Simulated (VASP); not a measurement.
Cr: single point with PBE

Crystal: Cr.

```
CELL_PARAMETERS angstrom
2.00375 -1.42034 0.00000
2.00375 1.42034 0.00000
0.00000 0.00000 8.09545
ATOMIC_POSITIONS crystal
Cr 0.75001 0.24999 0.12500
Cr 0.74999 0.25001 0.62500
Cr 0.24999 0.75001 0.87500
Cr 0.25001 0.74999 0.37500
```

* Program: VASP 6.6.1
* Task: single point
* Functional: PBE
* Potentials or basis: VASP PAW PBE potentials, release 64 (Cr_pv)
* Cutoff: 520 eV
* k mesh: 6 × 6 × 4
* Occupations: gaussian, width 0.1 eV
* Spin: no spin polarisation
* Dipole correction: no
* Further INCAR settings: ALGO = Fast; EDIFF = 1e-06; NBANDS = 32

* Pressure: -0.3 GPa
* Band gap on the k mesh: zero (band 24 reaches 11.98 eV, above the bottom of band 25 at 10.53 eV)

Stress tensor (GPa, compression positive):
```
-0.32  0.00  0.00
 0.00 -0.22  0.00
 0.00  0.00 -0.28
```

Levels at points of the mesh, in eV from the Fermi level:
```csv
k point,band 22,band 23,band 24,band 25,band 26,band 27
"(0.00, 0.00, 0.00)",-1.01,-0.98,-0.90,0.73,0.73,0.81
"(0.50, 0.00, 0.00)",-1.68,0.91,0.91,1.08,1.08,1.11
"(0.50, 0.50, 0.00)",-0.54,0.33,0.33,1.05,1.15,1.39
"(0.00, 0.00, 0.50)",-1.06,-0.45,-0.45,-0.45,-0.45,0.88
"(0.50, 0.00, 0.50)",-0.58,-0.58,-0.58,1.03,1.03,1.03
"(0.50, 0.50, 0.50)",-1.05,0.57,0.57,1.31,1.31,1.58
```

Wall time 33 s on 1 thread of AMD EPYC 9R45 96-Core Processor (Zen 5), with other jobs on the host, peak memory 0.14 GiB.

Caveat: the k points lie up to 0.45 Å⁻¹ apart; the run has no spin polarisation. Spin polarisation is off, so any magnetic state and its effect on volume and gap are missing.
